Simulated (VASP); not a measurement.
Au:

```
Au
1.0
     2.03500    2.03500    0.00000
    -2.03500    2.03500    0.00000
     0.00000    2.03500    2.03500
Au
1
Cartesian
  0.0000 0.0000 0.0000
```

| Quantity | Value |
| --- | --- |
| Program | VASP 6.6.1 |
| Task | relaxation of cell and atoms |
| Functional | r2SCAN |
| Potentials or basis | VASP PAW PBE potentials, release 64 (Au) |
| Cutoff | 550 eV |
| k mesh | 14 × 14 × 14 |
| Occupations | fermi-dirac, width 0.1 eV |
| Spin | no spin polarisation |

At the start: pressure 7.3 GPa; volume 16.85 Å³/atom.

Task: How do energy, volume and symmetry change on relaxing?

Result: Over 5 steps the energy falls by 15.4 meV/atom and the volume is 17.57 Å³/atom (+4.2 %); space group Fm-3m (No. 225, to 0.1 Å) before and after.

The path:
```tsv
step	energy change (eV)	largest force (eV/Å)	pressure (GPa)	volume (Å³)
1	0.0000	0.0000	7.27	16.85
2	0.0191	0.0000	-8.38	18.79
3	-0.0154	0.0000	-0.11	17.58
4	-0.0154	0.0000	0.02	17.57
5	-0.0154	0.0000	0.02	17.57
```

Final structure:
```cif
data_structure
_symmetry_space_group_name_H-M 'P 1'
_symmetry_Int_Tables_number 1
_cell_length_a 2.9181
_cell_length_b 2.9181
_cell_length_c 2.9181
_cell_angle_alpha 60.000
_cell_angle_beta 60.000
_cell_angle_gamma 90.000
_cell_volume 17.57
loop_
_atom_site_label
_atom_site_type_symbol
_atom_site_fract_x
_atom_site_fract_y
_atom_site_fract_z
_atom_site_occupancy
Au1 Au 0.00000 0.00000 0.00000 1
```

Caveat: the PAW data sets were made with another functional, which shifts forces and pressure a little.

The r2SCAN cell relaxation behind this needed 6.3 min on one MPI rank of Intel Xeon (Emerald Rapids). Launch command: `mpirun -np 1 vasp_std > vasp.out`. The host was shared with other jobs.
